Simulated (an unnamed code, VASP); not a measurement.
## PtSe2 in VASP and in the unnamed code

```
Pt Se
1.0
     3.55468    0.00000    0.00000
    -1.77734    3.07844    0.00000
     0.00000    0.00000   30.06206
Pt Se
1 2
Direct
  0.00000 0.00000 0.29938
  0.33333 0.66667 0.34600
  0.66667 0.33333 0.25277
```

Change from the starting cell: hydrostatic strain -4.0%.

Alike in both runs: task single point; functional r2SCAN; k mesh 12 × 12 × 1; occupations fermi-dirac, width 0.02 eV; non-collinear spin, spin-orbit coupling.

```csv
,VASP,unnamed code
version,VASP 6.6.1,unnamed code
potentials or method,"VASP PAW PBE potentials, release 64 (Pt, Se)","plane waves, PAW"
plane-wave cutoff (eV),520,500
valence electrons in the cell,22,50
```

```csv
,VASP,unnamed code,unnamed code less VASP
rms of the force components (eV/Å),0.020,0.001,-0.0192
```

VASP's potentials were made for PBE, not for r2SCAN. Atom by atom the forces differ by 0.019 eV/Å (rms over components). VASP's potentials hold 22 valence electrons a cell and the unnamed code's 50, so a difference there can come from the potentials and not from the codes.

Run times:

- unnamed code: 25 s of wall time on 1 NVIDIA H100 GPU, with 2 threads of an AMD EPYC 7R13 (Zen 3).

Each time is that of a single run on a shared host, so it is rough. A time includes anything else that the run computed. The unnamed code was a development build.
